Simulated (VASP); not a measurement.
# GeSe5 (P-62m) in VASP: single point with PBE

Aim: the single point of GeSe5 with PBE.

Program: VASP 6.6.1. These are calculated values, not measurements. Logs are shortened: lines on timing, memory, paths and dates and some standing lists are left out, and cuts for length are marked.

## (1) The cell of the first run

It takes space group P-62m (No. 189, hexagonal). Conventional cell: a = 6.210 Å, b = 6.210 Å, c = 3.897 Å, α = 90.00°, β = 90.00°, γ = 120.00°. Within 3.7 Å of Ge (site symmetry -62m) lie 12 Se at 2.81 to 3.59 Å. Within 3.7 Å of Se (site symmetry m2m) lie 2 Ge at 2.81 Å and 10 Se at 2.86 to 3.63 Å. Within 3.9 Å of Se (site symmetry -6) lie 11 Se at 2.86 to 3.90 Å and 3 Ge at 3.59 Å.

The cell was generated, and may not be a known phase.

## (2) Single point, PBE

The input, INCAR:

```
PREC = Accurate
ENCUT = 500
EDIFF = 1E-6
ISMEAR = 0
SIGMA = 0.2
LREAL = F
LASPH = T
NELM = 120
ALGO = Normal
ISIF = 2
LWAVE = F
LCHARG = F
GGA = PE
NBANDS = 31
GGA_COMPAT = F
```

The input, KPOINTS:

```
regular mesh
0
Gamma
  3 3 3
```

The input, POSCAR:

```
GeSe5
1.0
    6.2103908599     -0.0000000028      0.0000000000
   -3.1051954275      5.3783562535      0.0000000000
    0.0000000000      0.0000000000      3.8965775103
Ge Se
1 5
Direct
    0.0000000000      0.0000000000      0.5000000000
    0.0000000000      0.3258951296      0.0000000000
    0.6741048704      0.6741048704      0.0000000000
    0.3258951296      0.0000000000      0.0000000000
    0.6666666667      0.3333333333      0.5000000000
    0.3333333333      0.6666666667      0.5000000000
```

Potentials or basis: VASP PAW PBE potentials, release 64 (Ge_d, Se).

The run is started by

```bash
> cat potpaw_PBE.64/Ge_d/POTCAR potpaw_PBE.64/Se/POTCAR > POTCAR
> mpirun -np 1 vasp_std > vasp.out
```

OUTCAR:

```text
PREC = Accurate
   ENCUT = 500
   EDIFF = 1E-6
   ISMEAR = 0
   LREAL = F
   LASPH = T
   NELM = 120
   ISIF = 2
   GGA = PE

 ion  position               nearest neighbor table
   1  0.000  0.000  0.500-   2 2.81   2 2.81   4 2.81   4 2.81   3 2.81   3 2.81
   2  0.000  0.326  0.000-   1 2.81   1 2.81
   3  0.674  0.674  0.000-   1 2.81   1 2.81
   4  0.326  0.000  0.000-   1 2.81   1 2.81
   5  0.667  0.333  0.500-
   6  0.333  0.667  0.500-

  LATTYP: Found a hexagonal cell.
 ALAT       =     6.2103908599
 C/A-ratio  =     0.6274287075

  Lattice vectors:

 A1 = (   6.2103908599,  -0.0000000028,   0.0000000000)
 A2 = (  -3.1051954275,   5.3783562535,   0.0000000000)
 A3 = (   0.0000000000,   0.0000000000,   3.8965775103)

Analysis of symmetry for initial positions (statically):
=====================================================================
 Subroutine PRICEL returns:
 Original cell was already a primitive cell.

 Routine SETGRP: Setting up the symmetry group for a
 hexagonal supercell.

 Subroutine GETGRP returns: Found 12 space group operations
 (whereof 12 operations were pure point group operations)
 out of a pool of 24 trial point group operations.

The static configuration has the point symmetry D_3h.

Analysis of symmetry for dynamics (positions and initial velocities):
=====================================================================
 Subroutine PRICEL returns:
 Original cell was already a primitive cell.

 Routine SETGRP: Setting up the symmetry group for a
 hexagonal supercell.

 Subroutine GETGRP returns: Found 12 space group operations
 (whereof 12 operations were pure point group operations)
 out of a pool of 24 trial point group operations.

The dynamic configuration has the point symmetry D_3h.

 Subroutine INISYM returns: Found 12 space group operations
 (whereof 12 operations are pure point group operations),
 and found     1 'primitive' translations

----------------------------------------------------------------------------------------

                                     Primitive cell

  volume of cell :     130.1523

  direct lattice vectors                    reciprocal lattice vectors
     6.210390860 -0.000000003  0.000000000     0.161020461  0.092965206  0.000000000
    -3.105195427  5.378356253  0.000000000     0.000000000  0.185930413  0.000000000
     0.000000000  0.000000000  3.896577510     0.000000000  0.000000000  0.256635470

  length of vectors
[... 75 lines left out ...]
   IBRION =     -1    ionic relax: 0-MD 1-quasi-New 2-CG
   NFREE  =      0    steps in history (QN), initial steepest desc. (CG)
   ISIF   =      2    stress and relaxation
   ISYM   =      2    0-nonsym 1-usesym 2-fastsym
   POTIM  = 0.5000    time-step for ionic-motion
   TEBEG  =    0.0;   TEEND  =   0.0 temperature during run
   PSTRESS=    0.0 pullay stress
   NELECT =      44.0000    total number of electrons
   NUPDOWN=      -1.0000    fix difference up-down
   EMIN   =  10.00;   EMAX   =-10.00  energy-range for DOS
   EFERMI =   0.00;   METHOD = LEGACY
   ISMEAR =     0;   SIGMA  =   0.20  broadening in eV -4-tet -1-fermi 0-gaus
   EFERMI_NEDOS =   21; number of points for ismear=-14 and -15
   IALGO  =     38    algorithm
   IMIX   =      4    mixing-type and parameters
     AMIX     =   0.40;   BMIX     =  1.00
     AMIX_MAG =   1.60;   BMIX_MAG =  1.00
  volume/ion in A,a.u.               =      21.69       146.39
  Fermi-wavevector in a.u.,A,eV,Ry     =   1.140447  2.155132 17.696001  1.300619
  Thomas-Fermi vector in A             =   2.277149
   LORBIT       =      0    0 simple, 1 ext, 2 COOP (PROOUT), +10 PAW based schemes
   GGA     = PE    functional components
   LHFCALC =     F    Hartree Fock is set to
   AEXX    =    0.0000 exact exchange contribution
   IVDW    =     0    specifies the selected vdW correction
   LEPSILON=     F    determine dielectric tensor
   LRPA    =     F    only Hartree local field effects (RPA)
 non-spin polarized calculation
 Gauss-broadening in eV      SIGMA  =   0.20
  energy-cutoff  :      500.00
  volume of cell :      130.15
 maximum number of plane-waves:      3324
 NGX is ok and might be reduce to    48
   NGX = 23   NGY = 23   NGZ = 15

 number of electron      43.9999993 magnetization

 Free energy of the ion-electron system (eV)
  ---------------------------------------------------
  ext. energy  EPLUGINS =         0.00000000
  ---------------------------------------------------
  free energy    TOTEN  =       -20.06576023 eV

  energy without entropy =      -19.98686767  energy(sigma->0) =      -20.02631395

 E-fermi :   5.0146     XC(G=0): -10.2258

 val. band max:        4.9455707612   @ k =   0.3333   0.3333   0.0000
 cond. band min:       5.1005197531   @ k =   0.3333   0.3333   0.0000
 fundamental gap:      0.1549489919
 Fermi energy:         5.0145895282

 k-point     1 :       0.0000    0.0000    0.0000
  band No.  band energies     occupation
      1     -19.9650      2.00000
      2     -19.9650      2.00000
      3     -19.9598      2.00000
      4     -19.9598      2.00000
      5     -19.9578      2.00000
      6     -10.7409      2.00000
[... 193 lines left out ...]
     30      11.7739      0.00000
     31      11.7744      0.00000

------------------------ aborting loop because EDIFF is reached ----------------------------------------

  FORCE on cell =-STRESS in cart. coord.  units (eV):
  Direction    XX          YY          ZZ          XY          YZ          ZX
  --------------------------------------------------------------------------------------
  -------------------------------------------------------------------------------------
  Total        0.2394685      0.2394685      0.1640026      0.0000000      0.0000000      0.0000000
  in kB        2.9478622      2.9478622      2.0188748      0.0000000      0.0000000      0.0000000
  external PRESSURE =       2.6381997 kB  Pullay stress =       0.0000000 kB

 VOLUME and BASIS-vectors are now :
 -----------------------------------------------------------------------------
  energy-cutoff  :      500.00
  volume of cell :      130.15
      direct lattice vectors                 reciprocal lattice vectors
     6.210390860 -0.000000003  0.000000000     0.161020461  0.092965206  0.000000000
    -3.105195427  5.378356253  0.000000000     0.000000000  0.185930413  0.000000000
     0.000000000  0.000000000  3.896577510     0.000000000  0.000000000  0.256635470

 POSITION                                       TOTAL-FORCE (eV/Angst)
 -----------------------------------------------------------------------------------
      0.00000      0.00000      1.94829        -0.000000      0.000000      0.000000
     -1.01197      1.75278      0.00000         0.003416     -0.005917     -0.000000
      2.09323      3.62558      0.00000         0.003416      0.005917      0.000000
      2.02394     -0.00000      0.00000        -0.006832      0.000000     -0.000000
      3.10520      1.79279      1.94829        -0.000000      0.000000      0.000000
      0.00000      3.58557      1.94829        -0.000000      0.000000      0.000000
 -----------------------------------------------------------------------------------
    total drift:                                0.000000      0.000001      0.000000

  FREE ENERGIE OF THE ION-ELECTRON SYSTEM (eV)
  ---------------------------------------------------
  free  energy   TOTEN  =       -20.0657602295 eV

  energy  without entropy=      -19.9868676675  energy(sigma->0) =      -20.02631395
```

OSZICAR:

```text
N       E                     dE             d eps       ncg     rms          rms(c)
DAV:   1     0.331212967687E+03    0.33121E+03   -0.18960E+04   468   0.205E+03
DAV:   2     0.250093321687E+02   -0.30620E+03   -0.29238E+03   433   0.539E+02
DAV:   3    -0.181277127231E+02   -0.43137E+02   -0.41804E+02   465   0.120E+02
DAV:   4    -0.200902409722E+02   -0.19625E+01   -0.19485E+01   421   0.291E+01
DAV:   5    -0.201327334600E+02   -0.42492E-01   -0.42450E-01   459   0.438E+00    0.733E+00
DAV:   6    -0.200652878762E+02    0.67446E-01   -0.20171E-01   476   0.248E+00    0.439E+00
DAV:   7    -0.200647350559E+02    0.55282E-03   -0.57621E-02   442   0.122E+00    0.122E+00
DAV:   8    -0.200657218407E+02   -0.98678E-03   -0.65476E-03   421   0.484E-01    0.137E-01
DAV:   9    -0.200657269793E+02   -0.51386E-05   -0.63171E-04   472   0.144E-01    0.792E-02
DAV:  10    -0.200657587950E+02   -0.31816E-04   -0.15196E-04   422   0.758E-02    0.150E-02
DAV:  11    -0.200657598570E+02   -0.10621E-05   -0.17683E-05   449   0.280E-02    0.705E-03
DAV:  12    -0.200657602295E+02   -0.37246E-06   -0.28390E-06   364   0.107E-02
   1 F= -.20065760E+02 E0= -.20026314E+02  d E =-.788926E-01
```

stdout:

```text
POSCAR found type information on POSCAR GeSe
 POSCAR found :  2 types and       6 ions
 scaLAPACK will be used
 LDA part: xc-table for (Slater+PW92), standard interpolation
 POSCAR, INCAR and KPOINTS ok, starting setup
 FFT: planning ... GRIDC
 FFT: planning ... GRID_SOFT
 FFT: planning ... GRID
 WAVECAR not read
 entering main loop
```

Wall time 25 s (1 thread of Intel Xeon 8481C, shared host); peak memory 0.24 GiB.

Results:

```
Free energy            : -20.0658 eV
Pressure               : 0.3 GPa
Largest force          : 0.007 eV/Å
Band gap on the k mesh : zero (bands 22 and 23 overlap by 0.47 eV)
```

Forces in eV/Å, atoms in the order of the input:
```
Ge   0.000  0.000  0.000
Se   0.003 -0.006  0.000
Se   0.003  0.006  0.000
Se  -0.007  0.000  0.000
Se   0.000  0.000  0.000
Se   0.000  0.000  0.000
```

Caveat: the k points lie up to 0.54 Å⁻¹ apart.

The gap in the log of VASP goes by the Fermi energy; the results here count the filled bands.